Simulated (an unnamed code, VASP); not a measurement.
**BPt16: VASP beside the unnamed code**

```
CELL_PARAMETERS angstrom
-4.07293 4.07293 4.07293
4.07293 -4.07293 4.07293
4.07293 4.07293 -4.07293
ATOMIC_POSITIONS crystal
Pt 0.00002 0.99992 0.99972
Pt 0.00015 0.24987 0.74972
Pt 0.99997 0.49997 0.49974
Pt 0.00015 0.74993 0.24974
Pt 0.25007 0.99993 0.74962
Pt 0.23747 0.23742 0.49948
Pt 0.23765 0.50005 0.23733
Pt 0.25003 0.74987 0.99957
Pt 0.50014 0.00005 0.49970
Pt 0.50001 0.23749 0.23710
Pt 0.49999 0.49986 0.99964
Pt 0.50003 0.76231 0.76206
Pt 0.75001 0.99990 0.24962
Pt 0.75003 0.24985 0.99960
Pt 0.76257 0.49993 0.76232
Pt 0.76252 0.76239 0.49957
B 0.50018 0.49989 0.49970
```

Alike in both runs: functional PBE; k mesh 3 × 3 × 3; occupations fermi-dirac, width 1 eV; no spin polarisation.

The unnamed code relaxed the structure, and its values are those at the end. VASP's run is a single point on that final structure, the one shown.

```csv
,VASP,unnamed code
version,VASP 6.6.1,unnamed code
potentials or method,"VASP PAW PBE potentials, release 64 (Pt, B)",plane-wave PAW DFT
plane-wave cutoff (eV),420,420
valence electrons in the cell,163,291
```

The unnamed code gave:

```
rms of the force components (eV/Å) : 0.003
```

What did VASP give for the same quantities?

rms of the force components (eV/Å): 0.007.

VASP's potentials hold 163 valence electrons a cell and the unnamed code's 291, so a difference there can come from the potentials and not from the codes.

The k mesh is coarse, so the values compare programs but aren't converged. Spin-orbit coupling is off throughout.

Run times:

|  | VASP | unnamed code |
| --- | --- | --- |
| wall time | not given | 32 s |
| run on | 1 core | 8 threads |
| processor | Intel Xeon 8259CL | Intel Xeon Platinum 8259CL (Skylake/Cascade Lake) |
| launch command | `mpirun -np 1 vasp_std > vasp.out` | `dft run input.yaml --threads 8 --pin off --max-ram 18841MiB --backend cpu --events-out ev --progress --plain --runs-dir out` |

Each time is that of a single run on a shared host, so it is rough. The unnamed code's time covers its whole relaxation, of 4 steps. The unnamed code was a development build.
